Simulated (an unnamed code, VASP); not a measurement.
# Ta in VASP and in the unnamed code

```xyz
1
Lattice="-1.6513 1.6513 1.6513 1.6513 -1.6513 1.6513 1.6513 1.6513 -1.6513" Properties=species:S:1:pos:R:3 pbc="T T T"
Ta    0.0000    0.0000    0.0000
```

Alike in both runs: task relaxation of cell and atoms; functional r2SCAN; dispersion rVV10; k mesh 12 × 12 × 12; occupations fermi-dirac, width 0.1 eV; no spin polarisation.

```csv
,VASP,unnamed code
version,VASP 6.6.1,unnamed code
potentials or method,"VASP PAW PBE potentials, release 64 (Ta_pv), cutoff 550 eV","plane waves, PAW"
valence electrons in the cell,11,13
```

```csv
,VASP,unnamed code,unnamed code less VASP
relaxed volume (Å³/atom),18.01,17.89,-0.116
relaxed length of the cell vector where the two differ most in proportion (Å),2.860,2.854,-0.0061
```

VASP's potentials were made for PBE, not for r2SCAN. VASP's potentials hold 11 valence electrons a cell and the unnamed code's 13, so a difference there can come from the potentials and not from the codes. The unnamed code's warnings: stress scf threshold loose.

Neither program's run includes spin-orbit coupling. Noted on VASP's run: the relaxation stopped at its first step, so nothing moved.

Run times:

- unnamed code: 11 s of wall time on 1 thread of an Arm Neoverse V1.

Each time is that of a single run on a host shared with other jobs, which can slow it. The unnamed code's time covers its whole relaxation, of 4 steps. The unnamed code was a development build.
